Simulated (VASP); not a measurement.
# Zn16Mo3S6 (an interface model) in VASP: single point with PBEsol+D4

Aim: the single point of Zn16Mo3S6 (an interface model) with PBEsol+D4.

Program: VASP 6.6.1. These are calculated values, not measurements. Logs are shortened: lines on timing, memory, paths and dates and some standing lists are left out, and cuts for length are marked.

### 1 The cell of the first run

The cell holds layers of an interface, 25 atoms: a = 5.413 Å, b = 5.413 Å, c = 27.160 Å, α = 90.00°, β = 90.00°, γ = 120.00°.

### 2 Single point, PBEsol+D4

INCAR reads:

```
SYSTEM = Zn16Mo3S6
PREC = Accurate
ENCUT = 400
EDIFF = 1E-6
ISMEAR = 1
SIGMA = 0.1
LREAL = .False.
LASPH = .True.
NELM = 120
ALGO = Normal
ISIF = 2
LWAVE = .False.
LCHARG = .True.
LDIPOL = .True.
IDIPOL = 3
DIPOL = 0.5 0.5 0.486
GGA = PS
IVDW = 13
LELF = .True.
LVHAR = .True.
LVACPOTAV = .True.
NBANDS = 153
GGA_COMPAT = .False.
NELMDL = -8
```

KPOINTS reads:

```
regular mesh
0
Gamma
  6 6 1
  0 0 0
```

POSCAR reads:

```
Zn16Mo3S6
1.0
    0.0000000284      5.4129525108      0.0000000000
   -4.6877543980     -2.7064762308      0.0000000000
    0.0000000000      0.0000000000     27.1600042765
Zn S Mo
16 6 3
Direct
    0.3333333333      0.6666666667      0.2577319182
    0.3333333333      0.1666666667      0.2577319182
    0.8333333333      0.6666666667      0.2577319182
    0.8333333333      0.1666666667      0.2577319182
    0.1659117229      0.3332080761      0.3416571535
    0.1667919239      0.8327036467      0.3416571535
    0.6672963533      0.3340882771      0.3416571535
    0.6666666667      0.8333333333      0.3415199799
    0.3350686732      0.6673681634      0.4236250585
    0.3333333333      0.1666666667      0.4226409685
    0.8326318366      0.6677005098      0.4236250585
    0.8322994902      0.1649313268      0.4236250585
    0.1679987618      0.3340608252      0.5058906612
    0.1659391748      0.8339379366      0.5058906612
    0.6660620634      0.3320012382      0.5058906612
    0.6666666667      0.8333333333      0.5128652620
    0.3333333333      0.1666666667      0.6121254571
    0.0000000000      0.5000000000      0.6120791769
    0.6666666667      0.8333333333      0.6122355006
    0.3333333333      0.1666666667      0.7274673172
    0.0000000000      0.5000000000      0.7274507621
    0.6666666667      0.8333333333      0.7273645889
    0.6666509067      0.4996371851      0.6699373043
    0.3329862784      0.8333490933      0.6699373043
    0.0003628149      0.1670137216      0.6699373043
```

Potentials or basis: VASP PAW PBE potentials, release 64 (Zn, S, Mo_sv).

The run is started by

```console
cat potpaw_PBE.64/Zn/POTCAR potpaw_PBE.64/S/POTCAR potpaw_PBE.64/Mo_sv/POTCAR > POTCAR
mpirun -np 1 vasp_std > vasp.out
```

OUTCAR:

```text
SYSTEM = Zn16Mo3S6
   PREC = Accurate
   ENCUT = 400
   EDIFF = 1E-6
   ISMEAR = 1
   LREAL = .False.
   LASPH = .True.
   NELM = 120
   ISIF = 2
   GGA = PS
   IVDW = 13
   NELMDL = -8

 ion  position               nearest neighbor table
   1  0.333  0.667  0.258-   2 2.71   2 2.71   4 2.71   4 2.71   3 2.71   3 2.71   8 2.76   6 2.76
                             5 2.76
   2  0.333  0.167  0.258-   1 2.71   1 2.71   3 2.71   3 2.71   4 2.71   4 2.71   5 2.77   6 2.77
                             7 2.77
   3  0.833  0.667  0.258-   4 2.71   4 2.71   2 2.71   2 2.71   1 2.71   1 2.71   8 2.76   7 2.76
                             6 2.76
   4  0.833  0.167  0.258-   3 2.71   3 2.71   1 2.71   1 2.71   2 2.71   2 2.71   8 2.76   5 2.76
                             7 2.76
   5  0.166  0.333  0.342-  10 2.70   6 2.70   7 2.70   8 2.70   8 2.71   6 2.71   7 2.71  12 2.72
                             9 2.72   4 2.76   1 2.76   2 2.77
   6  0.167  0.833  0.342-  10 2.70   5 2.70   7 2.70   8 2.70   8 2.71   5 2.71   7 2.71   9 2.72
                            11 2.72   1 2.76   3 2.76   2 2.77
   7  0.667  0.334  0.342-  10 2.70   6 2.70   5 2.70   8 2.70   8 2.71   6 2.71   5 2.71  11 2.72
                            12 2.72   3 2.76   4 2.76   2 2.77
   8  0.667  0.833  0.342-   7 2.70   5 2.70   6 2.70   7 2.71   5 2.71   6 2.71  11 2.72  12 2.72
                             9 2.72   3 2.76   4 2.76   1 2.76
   9  0.335  0.667  0.424-  12 2.69  11 2.69  10 2.71  10 2.71   8 2.72  12 2.72  11 2.72   6 2.72
                             5 2.72  13 2.73  14 2.73  16 2.88
  10  0.333  0.167  0.423-   5 2.70   6 2.70   7 2.70   9 2.71  11 2.71  12 2.71  12 2.71  11 2.71
                             9 2.71  13 2.75  14 2.75  15 2.75
  11  0.833  0.668  0.424-  12 2.69   9 2.69  10 2.71  10 2.71   8 2.72  12 2.72   9 2.72   7 2.72
                             6 2.72  14 2.73  15 2.73  16 2.88
  12  0.832  0.165  0.424-  11 2.69   9 2.69  10 2.71  10 2.71   8 2.72  11 2.72   9 2.72   5 2.72
                             7 2.72  15 2.73  13 2.73  16 2.88
  13  0.168  0.334  0.506-  14 2.70  15 2.70  16 2.71  14 2.71  15 2.71  16 2.72   9 2.73  12 2.73
                            10 2.75
  14  0.166  0.834  0.506-  13 2.70  15 2.70  16 2.71  13 2.71  15 2.71  16 2.72  11 2.73   9 2.73
                            10 2.75
  15  0.666  0.332  0.506-  14 2.70  13 2.70  16 2.71  14 2.71  13 2.71  16 2.72  12 2.73  11 2.73
                            10 2.75
  16  0.667  0.833  0.513-  19 2.70  14 2.71  13 2.71  15 2.71  15 2.72  13 2.72  14 2.72  11 2.88
                            12 2.88   9 2.88
  17  0.333  0.167  0.612-  25 2.39  23 2.39  24 2.39
  18  0.000  0.500  0.612-  25 2.39  24 2.39  23 2.39
  19  0.667  0.833  0.612-  23 2.39  25 2.39  24 2.39  16 2.70
  20  0.333  0.167  0.727-  25 2.39  23 2.39  24 2.39
  21  0.000  0.500  0.727-  25 2.39  24 2.39  23 2.39
  22  0.667  0.833  0.727-  23 2.39  25 2.39  24 2.39
  23  0.667  0.500  0.670-  21 2.39  20 2.39  22 2.39  17 2.39  19 2.39  18 2.39  24 3.12  25 3.12
                            25 3.12  24 3.12  25 3.13  24 3.13
  24  0.333  0.833  0.670-  21 2.39  20 2.39  22 2.39  17 2.39  19 2.39  18 2.39  23 3.12  25 3.12
                            25 3.12  23 3.12  23 3.13  25 3.13
  25  0.000  0.167  0.670-  21 2.39  20 2.39  22 2.39  17 2.39  19 2.39  18 2.39  24 3.12  23 3.12
                            24 3.12  23 3.12  23 3.13  24 3.13

  LATTYP: Found a hexagonal cell.
 ALAT       =     5.4129525108
 C/A-ratio  =     5.0175951521

  Lattice vectors:

 A1 = (   0.0000000284,   5.4129525108,   0.0000000000)
 A2 = (  -4.6877543980,  -2.7064762308,   0.0000000000)
 A3 = (   0.0000000000,   0.0000000000,  27.1600042765)

Analysis of symmetry for initial positions (statically):
=====================================================================
 Subroutine PRICEL returns:
 Original cell was already a primitive cell.

 Routine SETGRP: Setting up the symmetry group for a
 hexagonal supercell.

 Subroutine GETGRP returns: Found  3 space group operations
 (whereof  1 operations were pure point group operations)
 out of a pool of 24 trial point group operations.

The static configuration has the point symmetry C_1 .
 The point group associated with its full space group is C_3 .

Analysis of symmetry for dynamics (positions and initial velocities):
=====================================================================
 Subroutine PRICEL returns:
 Original cell was already a primitive cell.

 Routine SETGRP: Setting up the symmetry group for a
 hexagonal supercell.

 Subroutine GETGRP returns: Found  3 space group operations
 (whereof  1 operations were pure point group operations)
 out of a pool of 24 trial point group operations.

The dynamic configuration has the point symmetry C_1 .
[... 89 lines left out ...]

  Length of vectors
     0.035553626  0.035553626  0.036818845

  Shift w.r.t. Gamma in fractional coordinates (k-lattice)
     0.000000000  0.000000000  0.000000000

 Subroutine IBZKPT returns following result:
 ===========================================

 Found      8 irreducible k-points:

 Following reciprocal coordinates:
            Coordinates               Weight
  0.000000  0.000000  0.000000      1.000000
  0.166667  0.000000  0.000000      6.000000
  0.333333  0.000000  0.000000      6.000000
  0.500000  0.000000  0.000000      3.000000
  0.166667  0.166667  0.000000      6.000000
  0.333333  0.166667  0.000000      6.000000
 -0.333333  0.500000  0.000000      6.000000
  0.333333  0.333333  0.000000      2.000000
   k-points           NKPTS =      8   k-points in BZ     NKDIM =      8   number of bands    NBANDS=    153
   number of dos      NEDOS =    301   number of ions     NIONS =     25
   total plane-waves  NPLWV = 233280
   dimension x,y,z NGX =    36 NGY =   36 NGZ =  180
   dimension x,y,z NGXF=    72 NGYF=   72 NGZF=  360
   ions per type =              16   6   3
   NGX,Y,Z   is equivalent  to a cutoff of  11.06, 11.06, 11.02 a.u.
   NGXF,Y,Z  is equivalent  to a cutoff of  22.11, 22.11, 22.04 a.u.
 SYSTEM =  Zn16Mo3S6
   PREC   = accura    normal or accurate (medium, high low for compatibility)
   ISTART =      0    job   : 0-new  1-cont  2-samecut
   ICHARG =      2    charge: 1-file 2-atom 10-const
   ISPIN  =      1    spin polarized calculation?
   LNONCOLLINEAR =      F non collinear calculations
   LSORBIT =      F    spin-orbit coupling
   LASPH  =      T    aspherical Exc in radial PAW
   ENCUT  =  400.0 eV  29.40 Ry    5.42 a.u.   8.83  8.83 44.29*2*pi/ulx,y,z
   NELM   =    120;   NELMIN=  2; NELMDL= -8     # of ELM steps
   EDIFF  = 0.1E-05   stopping-criterion for ELM
   LREAL  =      F    real-space projection
   EDIFFG = 0.1E-04   stopping-criterion for IOM
   NSW    =      0    number of steps for IOM
   IBRION =     -1    ionic relax: 0-MD 1-quasi-New 2-CG
   NFREE  =      0    steps in history (QN), initial steepest desc. (CG)
   ISIF   =      2    stress and relaxation
   ISYM   =      2    0-nonsym 1-usesym 2-fastsym
   POTIM  = 0.5000    time-step for ionic-motion
   TEBEG  =    0.0;   TEEND  =   0.0 temperature during run
   PSTRESS=    0.0 pullay stress
   NELECT =     270.0000    total number of electrons
   NUPDOWN=      -1.0000    fix difference up-down
   EMIN   =  10.00;   EMAX   =-10.00  energy-range for DOS
   EFERMI =   0.00;   METHOD = LEGACY
   ISMEAR =     1;   SIGMA  =   0.10  broadening in eV -4-tet -1-fermi 0-gaus
   EFERMI_NEDOS =   21; number of points for ismear=-14 and -15
   IALGO  =     38    algorithm
   IMIX   =      4    mixing-type and parameters
     AMIX     =   0.40;   BMIX     =  1.00
     AMIX_MAG =   1.60;   BMIX_MAG =  1.00
  volume/ion in A,a.u.               =      27.57       186.03
  Fermi-wavevector in a.u.,A,eV,Ry     =   1.197898  2.263699 19.523806  1.434959
  Thomas-Fermi vector in A             =   2.333801
   LORBIT       =      0    0 simple, 1 ext, 2 COOP (PROOUT), +10 PAW based schemes
   GGA     = PS    functional components
   LHFCALC =     F    Hartree Fock is set to
   AEXX    =    0.0000 exact exchange contribution
   IVDW    =    13    specifies the selected vdW correction
   LEPSILON=     F    determine dielectric tensor
   LRPA    =     F    only Hartree local field effects (RPA)
 non-spin polarized calculation
 Methfessel and Paxton  Order N= 1 SIGMA  =   0.10
  energy-cutoff  :      400.00
  volume of cell :      689.17
 maximum number of plane-waves:     12564
   NGX = 17   NGY = 17   NGZ = 89

 dipolmoment           0.000000      0.000000     -0.976872 electrons x Angstroem

 number of electron     269.9999744 magnetization

 dipolmoment           0.000000      0.000000      0.038892 electrons x Angstroem

 Free energy of the ion-electron system (eV)
  ---------------------------------------------------
  ext. energy  EPLUGINS =         0.00000000
  ---------------------------------------------------
  free energy    TOTEN  =       -93.74094398 eV

  energy without entropy =      -93.73967334  energy(sigma->0) =      -93.74052044

 E-fermi :   1.0046     XC(G=0):  -7.1334

 val. band max:        0.9646284904   @ k =   0.3333   0.3333   0.0000
 cond. band min:       1.0146087793   @ k =   0.5000   0.0000   0.0000
 fundamental gap:      0.0499802889
 Fermi energy:         1.0046373717

 k-point     1 :       0.0000    0.0000    0.0000
  band No.  band energies     occupation
      1     -60.9002      2.00000
      2     -60.8455      2.00000
      3     -60.8455      2.00000
      4     -35.1837      2.00000
      5     -35.1832      2.00000
      6     -35.1364      2.00000
[... 1189 lines left out ...]
    146       2.5189     -0.00000
    147       3.2387      0.00000
 [bands above 147 left out]

------------------------ aborting loop because EDIFF is reached ----------------------------------------

  DFT-D4 for vdW energy calculation

  Edisp (eV):   -4.57549

  FORCE on cell =-STRESS in cart. coord.  units (eV):
  Direction    XX          YY          ZZ          XY          YZ          ZX
  --------------------------------------------------------------------------------------
  -------------------------------------------------------------------------------------
  Total     -14.76510   -14.76510    -0.60282     0.00000     0.00000     0.00000
  in kB     -34.32561   -34.32561    -1.40142     0.00000     0.00000     0.00000
  external pressure =      -23.35 kB  Pullay stress =        0.00 kB

 VOLUME and BASIS-vectors are now :
 -----------------------------------------------------------------------------
  energy-cutoff  :      400.00
  volume of cell :      689.17
      direct lattice vectors                 reciprocal lattice vectors
     0.000000028  5.412952511  0.000000000    -0.106660877  0.184742061  0.000000000
    -4.687754398 -2.706476231  0.000000000    -0.213321757  0.000000001  0.000000000
     0.000000000  0.000000000 27.160004277     0.000000000  0.000000000  0.036818845

 POSITION                                       TOTAL-FORCE (eV/Angst)
 -----------------------------------------------------------------------------------
     -3.12517      0.00000      7.00000         0.001472      0.000024     -0.028329
     -0.78129      1.35324      7.00000         0.000000     -0.000000     -0.009652
     -3.12517      2.70648      7.00000        -0.000757      0.001262     -0.028329
     -0.78129      4.05971      7.00000        -0.000715     -0.001287     -0.028329
     -1.56200     -0.00375      9.27941         0.003240      0.006323      0.002970
     -3.90351     -1.35086      9.27941        -0.007096     -0.000356      0.002970
[... 17 lines left out ...]
     -3.90654     -0.45300     18.19550         0.000082     -0.017325      0.008853
     -0.78292     -0.45005     18.19550        -0.015045      0.008591      0.008853
 -----------------------------------------------------------------------------------
    total drift:                                0.000000      0.000001      0.001664

  FREE ENERGIE OF THE ION-ELECTRON SYSTEM (eV)
  ---------------------------------------------------
  free  energy   TOTEN  =       -98.3164307484 eV

  energy  without entropy=      -98.3151601077  energy(sigma->0) =      -98.31600720

 vacuum level on the upper side and lower side of the slab         5.732         5.450
```

Wall time 69 min (1 thread of Intel Xeon 8259CL, shared host); peak memory 0.81 GiB.

What came out:

* Free energy: -98.3164 eV
* Largest force: 0.041 eV/Å
* Band gap on the k mesh: zero (bands 135 and 136 overlap by 1.26 eV)
* Dispersion energy per atom: -0.183 eV

Forces on the atoms (eV/Å):
```
Zn   0.001  0.000 -0.028
Zn   0.000  0.000 -0.010
Zn  -0.001  0.001 -0.028
Zn  -0.001 -0.001 -0.028
Zn   0.003  0.006  0.003
Zn  -0.007  0.000  0.003
Zn   0.004 -0.006  0.003
Zn   0.000  0.000  0.008
Zn  -0.009  0.017 -0.007
Zn   0.000  0.000 -0.011
Zn  -0.010 -0.016 -0.007
Zn   0.019  0.000 -0.007
Zn   0.001  0.000  0.012
Zn   0.000  0.001  0.012
Zn   0.000 -0.001  0.012
Zn   0.000  0.000  0.041
S    0.000  0.000  0.006
S    0.000  0.000  0.004
S    0.000  0.000 -0.010
S    0.000  0.000  0.004
S    0.000  0.000  0.003
S    0.000  0.000 -0.002
Mo   0.015  0.009  0.009
Mo   0.000 -0.017  0.009
Mo  -0.015  0.009  0.009
```

Caveat: the PAW data sets were made with another functional, which shifts forces and pressure a little.

The gap in the log of VASP goes by the Fermi energy; the results here count the filled bands.